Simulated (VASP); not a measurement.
# Ti (Cmme) in VASP: further runs

Ti is run at these levels: PBEsol; tasks: single point.

All numbers are computed with VASP 6.6.1; they aren't measurements. Logs are shortened: lines on timing, memory, paths and dates and some standing lists are left out, and cuts for length are marked.

## 1. The cell of the first run

It takes space group Cmme (No. 67, orthorhombic). Conventional cell: a = 3.282 Å, b = 4.641 Å, c = 9.783 Å, α = 90.00°, β = 90.00°, γ = 90.00°. Within 3.7 Å of Ti (site symmetry mm2) lie 14 Ti at 2.84 to 3.65 Å. Ti (site symmetry mm2) has 14 Ti at 2.84 to 3.28 Å within 3.7 Å.

## 2. Single point, PBEsol

Input file INCAR:

```
SYSTEM = Ti
  PREC = Accurate
  ENCUT = 500
  EDIFF = 1E-6
  ISMEAR = 1
  SIGMA = 0.15
  LREAL = .FALSE.
  LASPH = .TRUE.
  NELM = 120
  ALGO = Normal
  ISIF = 2
  LWAVE = .FALSE.
  LCHARG = .FALSE.
  GGA = PS
  NBANDS = 32
  GGA_COMPAT = .FALSE.
```

Input file KPOINTS:

```
Automatic mesh
0
G
  17 17 5
  0 0 0
```

Input file POSCAR:

```
Ti
1.0
   -1.6410000000      1.6410000000     -1.6410000000
   -1.6410000000     -1.6410000000      1.6410000000
    0.0000000000      6.9175533906      6.9175533906
Ti
4
Direct
    0.0000000000      0.0000000000      0.8302790995
    0.5000000000      0.5000000000      0.1186112999
    0.0000000000      0.0000000000      0.3558338998
    0.5000000000      0.5000000000      0.5930564997
```

Potentials or basis: VASP PAW PBE potentials, release 64 (Ti_sv).

Started as:

```console
cat potpaw_PBE.64/Ti_sv/POTCAR > POTCAR
mpirun -np 1 vasp_std > vasp.out
```

OUTCAR:

```text
SYSTEM = Ti
   PREC = Accurate
   ENCUT = 500
   EDIFF = 1E-6
   ISMEAR = 1
   LREAL = .FALSE.
   LASPH = .TRUE.
   NELM = 120
   ISIF = 2
   GGA = PS

 ion  position               nearest neighbor table
   1  0.000  0.000  0.830-   4 2.84   4 2.84
   2  0.500  0.500  0.119-   3 2.84   3 2.84
   3  0.000  0.000  0.356-   2 2.84   2 2.84   4 2.84   4 2.84
   4  0.500  0.500  0.593-   1 2.84   1 2.84   3 2.84   3 2.84

  LATTYP: Found a base centered orthorhombic cell.
 ALAT       =     3.2820000000
 B/A-ratio  =     1.4142135624
 C/A-ratio  =     2.9807732552

  Lattice vectors:

 A1 = (  -1.6410000000,   1.6410000000,  -1.6410000000)
 A2 = (  -1.6410000000,  -1.6410000000,   1.6410000000)
 A3 = (   0.0000000000,   6.9175533906,   6.9175533906)

Analysis of symmetry for initial positions (statically):
=====================================================================
 Subroutine PRICEL returns:
 Original cell was already a primitive cell.

 Routine SETGRP: Setting up the symmetry group for a
 base centered orthorhombic supercell.

 Subroutine GETGRP returns: Found  8 space group operations
 (whereof  4 operations were pure point group operations)
 out of a pool of  8 trial point group operations.

The static configuration has the point symmetry C_2v.
 The point group associated with its full space group is D_2h.

Analysis of symmetry for dynamics (positions and initial velocities):
=====================================================================
 Subroutine PRICEL returns:
 Original cell was already a primitive cell.

 Routine SETGRP: Setting up the symmetry group for a
 base centered orthorhombic supercell.

 Subroutine GETGRP returns: Found  8 space group operations
 (whereof  4 operations were pure point group operations)
 out of a pool of  8 trial point group operations.

The dynamic configuration has the point symmetry C_2v.
 The point group associated with its full space group is D_2h.

 Subroutine INISYM returns: Found  8 space group operations
 (whereof  4 operations are pure point group operations),
 and found     1 'primitive' translations

----------------------------------------------------------------------------------------

                                     Primitive cell

  volume of cell :      74.5126

  direct lattice vectors                    reciprocal lattice vectors
    -1.641000000  1.641000000 -1.641000000    -0.304692261  0.152346130 -0.152346130
    -1.641000000 -1.641000000  1.641000000    -0.304692261 -0.152346130  0.152346130
     0.000000000  6.917553391  6.917553391     0.000000000  0.072279890  0.072279890

  length of vectors
     2.842295375  2.842295375  9.782897823     0.373170284  0.373170284  0.102219201

  position of ions in fractional coordinates (direct lattice)
     0.000000000  0.000000000  0.830279099
     0.500000000  0.500000000  0.118611300
     0.000000000  0.000000000  0.355833900
     0.500000000  0.500000000  0.593056500

  ion indices of the primitive-cell ions
   primitive index   ion index
                 1           1
                 2           2
                 3           3
                 4           4

----------------------------------------------------------------------------------------

 KPOINTS: Automatic mesh

Automatic generation of k-mesh.
 Grid dimensions read from file:
 generate k-points for:   17   17    5

 Generating k-lattice:

  Cartesian coordinates                     Fractional coordinates (reciprocal lattice)
    -0.017923074  0.008961537 -0.008961537     0.058823529  0.000000000  0.000000000
    -0.017923074 -0.008961537  0.008961537     0.000000000  0.058823529  0.000000000
     0.000000000  0.014455978  0.014455978     0.000000000  0.000000000  0.200000000

  Length of vectors
     0.021951193  0.021951193  0.020443840

  Shift w.r.t. Gamma in fractional coordinates (k-lattice)
     0.000000000  0.000000000  0.000000000

 Subroutine IBZKPT returns following result:
 ===========================================

 Found    243 irreducible k-points:

 Following reciprocal coordinates:
            Coordinates               Weight
  0.000000  0.000000  0.000000      1.000000
  0.058824  0.000000  0.000000      4.000000
  0.117647  0.000000  0.000000      4.000000
  0.176471  0.000000  0.000000      4.000000
  0.235294  0.000000  0.000000      4.000000
  0.294118  0.000000  0.000000      4.000000
[... 16 lines left out ...]
 -0.176471  0.058824  0.000000      4.000000
 -0.117647  0.058824  0.000000      4.000000
 [... further k-points ...]
   k-points           NKPTS =    243   k-points in BZ     NKDIM =    243   number of bands    NBANDS=     32
   number of dos      NEDOS =    301   number of ions     NIONS =      4
   total plane-waves  NPLWV =  41472
   dimension x,y,z NGX =    24 NGY =   24 NGZ =   72
   dimension x,y,z NGXF=    48 NGYF=   48 NGZF=  144
   ions per type =               4
   NGX,Y,Z   is equivalent  to a cutoff of  14.04, 14.04, 12.24 a.u.
   NGXF,Y,Z  is equivalent  to a cutoff of  28.08, 28.08, 24.47 a.u.
 SYSTEM =  Ti
   PREC   = accura    normal or accurate (medium, high low for compatibility)
   ISTART =      0    job   : 0-new  1-cont  2-samecut
   ICHARG =      2    charge: 1-file 2-atom 10-const
   ISPIN  =      1    spin polarized calculation?
   LNONCOLLINEAR =      F non collinear calculations
   LSORBIT =      F    spin-orbit coupling
   LASPH  =      T    aspherical Exc in radial PAW
   ENCUT  =  500.0 eV  36.75 Ry    6.06 a.u.   5.18  5.18 17.84*2*pi/ulx,y,z
   NELM   =    120;   NELMIN=  2; NELMDL= -5     # of ELM steps
   EDIFF  = 0.1E-05   stopping-criterion for ELM
   LREAL  =      F    real-space projection
   EDIFFG = 0.1E-04   stopping-criterion for IOM
   NSW    =      0    number of steps for IOM
   IBRION =     -1    ionic relax: 0-MD 1-quasi-New 2-CG
   NFREE  =      0    steps in history (QN), initial steepest desc. (CG)
   ISIF   =      2    stress and relaxation
   ISYM   =      2    0-nonsym 1-usesym 2-fastsym
   POTIM  = 0.5000    time-step for ionic-motion
   TEBEG  =    0.0;   TEEND  =   0.0 temperature during run
   PSTRESS=    0.0 pullay stress
   NELECT =      48.0000    total number of electrons
   NUPDOWN=      -1.0000    fix difference up-down
   EMIN   =  10.00;   EMAX   =-10.00  energy-range for DOS
   EFERMI =   0.00;   METHOD = LEGACY
   ISMEAR =     1;   SIGMA  =   0.15  broadening in eV -4-tet -1-fermi 0-gaus
   EFERMI_NEDOS =   21; number of points for ismear=-14 and -15
   IALGO  =     38    algorithm
   IMIX   =      4    mixing-type and parameters
     AMIX     =   0.40;   BMIX     =  1.00
     AMIX_MAG =   1.60;   BMIX_MAG =  1.00
  volume/ion in A,a.u.               =      18.63       125.71
  Fermi-wavevector in a.u.,A,eV,Ry     =   1.413878  2.671843 27.198750  1.999052
  Thomas-Fermi vector in A             =   2.535478
   LORBIT       =      0    0 simple, 1 ext, 2 COOP (PROOUT), +10 PAW based schemes
   GGA     = PS    functional components
   LHFCALC =     F    Hartree Fock is set to
   AEXX    =    0.0000 exact exchange contribution
   IVDW    =     0    specifies the selected vdW correction
   LEPSILON=     F    determine dielectric tensor
   LRPA    =     F    only Hartree local field effects (RPA)
 non-spin polarized calculation
 Methfessel and Paxton  Order N= 1 SIGMA  =   0.15
  energy-cutoff  :      500.00
  volume of cell :       74.51
 maximum number of plane-waves:      1914
 NGX is ok and might be reduce to    24

 number of electron      47.9999990 magnetization

 Free energy of the ion-electron system (eV)
  ---------------------------------------------------
  ext. energy  EPLUGINS =         0.00000000
  ---------------------------------------------------
  free energy    TOTEN  =       -32.55055783 eV

  energy without entropy =      -32.55131724  energy(sigma->0) =      -32.55081097

 E-fermi :   7.2491     XC(G=0): -11.2808

 val. band max:        7.2478533921   @ k =   0.2941   0.1176   0.4000
 cond. band min:       7.2509072203   @ k =  -0.3529   0.0588   0.0000
 fundamental gap:      0.0030538281
 Fermi energy:         7.2491086361

 k-point     1 :       0.0000    0.0000    0.0000
  band No.  band energies     occupation
      1     -49.2306      2.00000
      2     -49.2179      2.00000
      3     -49.0464      2.00000
      4     -48.9851      2.00000
      5     -25.7399      2.00000
      6     -25.5876      2.00000
[... 24 lines left out ...]
     31       9.5468     -0.00000
     32       9.6287     -0.00000

 k-point     2 :       0.0588    0.0000    0.0000
  band No.  band energies     occupation
      1     -49.2282      2.00000
      2     -49.2158      2.00000
      3     -49.0440      2.00000
      4     -48.9836      2.00000
      5     -25.7341      2.00000
      6     -25.5873      2.00000
[... 24 lines left out ...]
     31       9.5109     -0.00000
     32       9.6043     -0.00000

 k-point     3 :       0.1176    0.0000    0.0000
  band No.  band energies     occupation
      1     -49.2215      2.00000
      2     -49.2097      2.00000
      3     -49.0370      2.00000
      4     -48.9796      2.00000
      5     -25.7172      2.00000
      6     -25.5874      2.00000
[... 24 lines left out ...]
     31       9.4579     -0.00000
     32       9.6189     -0.00000

 k-point     4 :       0.1765    0.0000    0.0000
  band No.  band energies     occupation
      1     -49.2112      2.00000
      2     -49.2006      2.00000
      3     -49.0261      2.00000
      4     -48.9736      2.00000
      5     -25.6908      2.00000
      6     -25.5910      2.00000
[... 24 lines left out ...]
     31       9.4675     -0.00000
     32       9.5940     -0.00000

 k-point     5 :       0.2353    0.0000    0.0000
  band No.  band energies     occupation
      1     -49.1987      2.00000
      2     -49.1896      2.00000
      3     -49.0126      2.00000
      4     -48.9667      2.00000
      5     -25.6584      2.00000
      6     -25.6062      2.00000
[... 584 lines left out ...]
     31       9.5127     -0.00000
     32       9.6480     -0.00000

 k-point    22 :      -0.2353    0.0588    0.0000
  band No.  band energies     occupation
      1     -49.1996      2.00000
      2     -49.1896      2.00000
      3     -49.0142      2.00000
      4     -48.9639      2.00000
      5     -25.6723      2.00000
      6     -25.5917      2.00000
[... 24 lines left out ...]
     31       9.2547     -0.00000
     32       9.5484     -0.00000

 k-point    23 :      -0.1765    0.0588    0.0000
  band No.  band energies     occupation
      1     -49.2116      2.00000
      2     -49.2003      2.00000
      3     -49.0269      2.00000
      4     -48.9712      2.00000
      5     -25.7013      2.00000
      6     -25.5817      2.00000
[... 24 lines left out ...]
     31       9.1601     -0.00000
     32       9.4906     -0.00000

 k-point    24 :      -0.1176    0.0588    0.0000
  band No.  band energies     occupation
      1     -49.2211      2.00000
      2     -49.2089      2.00000
      3     -49.0367      2.00000
      4     -48.9775      2.00000
      5     -25.7228      2.00000
      6     -25.5817      2.00000
[... 24 lines left out ...]
     31       9.2386     -0.00000
     32       9.3649     -0.00000

 [... further k-points ...]
[... 5 lines left out ...]
  --------------------------------------------------------------------------------------
  -------------------------------------------------------------------------------------
  Total       -4.4316747     -4.9215461     -4.9215461      0.0000000     -0.5947182      0.0000000
  in kB      -95.2903206   -105.8235839   -105.8235839      0.0000000    -12.7876920      0.0000000
  external PRESSURE =    -102.3124961 kB  Pullay stress =       0.0000000 kB

 VOLUME and BASIS-vectors are now :
 -----------------------------------------------------------------------------
  energy-cutoff  :      500.00
  volume of cell :       74.51
      direct lattice vectors                 reciprocal lattice vectors
    -1.641000000  1.641000000 -1.641000000    -0.304692261  0.152346130 -0.152346130
    -1.641000000 -1.641000000  1.641000000    -0.304692261 -0.152346130  0.152346130
     0.000000000  6.917553391  6.917553391     0.000000000  0.072279890  0.072279890

 POSITION                                       TOTAL-FORCE (eV/Angst)
 -----------------------------------------------------------------------------------
      0.00000      5.74350      5.74350         0.000000      0.138593      0.138593
     -1.64100      0.82050      0.82050        -0.000000     -0.138593     -0.138593
      0.00000      2.46150      2.46150         0.000000     -0.200412     -0.200412
     -1.64100      4.10250      4.10250        -0.000000      0.200412      0.200412
 -----------------------------------------------------------------------------------
    total drift:                               -0.000000     -0.000018     -0.000018

  FREE ENERGIE OF THE ION-ELECTRON SYSTEM (eV)
  ---------------------------------------------------
  free  energy   TOTEN  =       -32.5505578320 eV

  energy  without entropy=      -32.5513172366  energy(sigma->0) =      -32.55081097
```

Wall time 14 min (1 thread of Oxide Virtual Turin-like, shared host); peak memory 0.44 GiB.

What came out:

- Free energy: -32.5506 eV
- Pressure: -10.2 GPa
- Largest force: 0.283 eV/Å
- Band gap on the k mesh: zero (bands 24 and 25 overlap by 1.12 eV)

Forces in eV/Å, atoms in the order of the input:
```
Ti   0.000  0.139  0.139
Ti   0.000 -0.139 -0.139
Ti   0.000 -0.200 -0.200
Ti   0.000  0.200  0.200
```

Caveat: the cell stands under tension; the PAW data sets were made with another functional, which shifts forces and pressure a little.

[end of part 1 of 2]
